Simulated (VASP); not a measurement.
Input of a VASP 6.6.1 run:

Contents of INCAR:

```
PREC     = Accurate       # precision mode
ENCUT    = 1000           # plane-wave cutoff, eV
EDIFF    = 1E-6           # SCF threshold, eV
ISMEAR   = -1             # smearing method
SIGMA    = 0.02           # smearing width, eV
LREAL    = Auto         
LASPH    = T              # aspherical terms in the spheres
NELM     = 120            # most SCF steps
ALGO     = Normal         # electronic algorithm
ISIF     = 2              # what is computed and relaxed
LWAVE    = F              # write WAVECAR
LCHARG   = F              # write CHGCAR
GGA      = PE             # functional
IVDW     = 12             # dispersion correction
NBANDS   = 66             # bands
GGA_COMPAT= F
```

File KPOINTS:

```
regular mesh
0
Gamma
  1 1 1
```

File POSCAR:

```
HCl
1.0
    8.4901850000      0.0000000000      0.0000000000
    0.0000000000      8.4901850000      0.0000000000
    0.0000000000      0.0000000000      8.4901850000
Cl H
12 12
Direct
    0.5540279747      1.0094597468      1.0249364413
    0.2725264526      0.5229450242      0.3260941899
    0.1299736107      0.2290409455      0.6599267272
    0.1789006953      0.0333090504      0.2645054260
    0.7256025634      0.6917988242      0.8620306860
    0.2036351387      0.8017139791      0.9664335936
    0.8806875233      0.2345885278      0.9996013043
    0.7351312133      0.5107073639      0.3149519121
    0.7627513417      0.1401971806      0.4709555799
    0.4009571052      0.3686727674      0.9907204613
   -0.0277261332      0.7321513018      0.5627439214
    0.4241250338      0.8538800980      0.5993862325
    0.4115222460      0.9494963891      0.9973280912
    0.1645076050      0.4297550642      0.2915837523
   -0.0051471199      0.2094065088      0.5917538899
    0.1884529018      0.0967352302      0.3999559491
    0.8362597517      0.5901167053      0.8291574330
    0.1205863005      0.7992405348      0.8305001599
    0.9694017268      0.2437873851      0.8737383225
    0.6716814769      0.4464684810      0.1925635307
    0.7492769592      0.2818548712      0.4219224905
    0.4649957569      0.2415377286      0.9432303301
    0.0929661721      0.6825528537      0.4810967017
    0.5232512601      0.7864846290      0.7015630401
```

Potentials or basis: VASP PAW PBE potentials, release 64 (Cl, H_h).

Run with:

```bash
$ cat potpaw_PBE.64/Cl/POTCAR potpaw_PBE.64/H_h/POTCAR > POTCAR
$ mpirun -np 1 vasp_gam > vasp.out
```

(1) What does it give for the pressure?

(2) What does it give for the dispersion energy per atom?

(3) Estimate the largest force.

Results:

(1) 0.2 GPa.

(2) -0.061 eV.

(3) 1.524 eV/Å.

Caveat: the k points lie up to 0.74 Å⁻¹ apart.

Cost: the PBE+D3(BJ) single point behind this (24 atoms in its input) needed 92 s of wall time on one MPI rank of AMD EPYC 9R45 (Zen 5). The host was shared, so the time is rough.
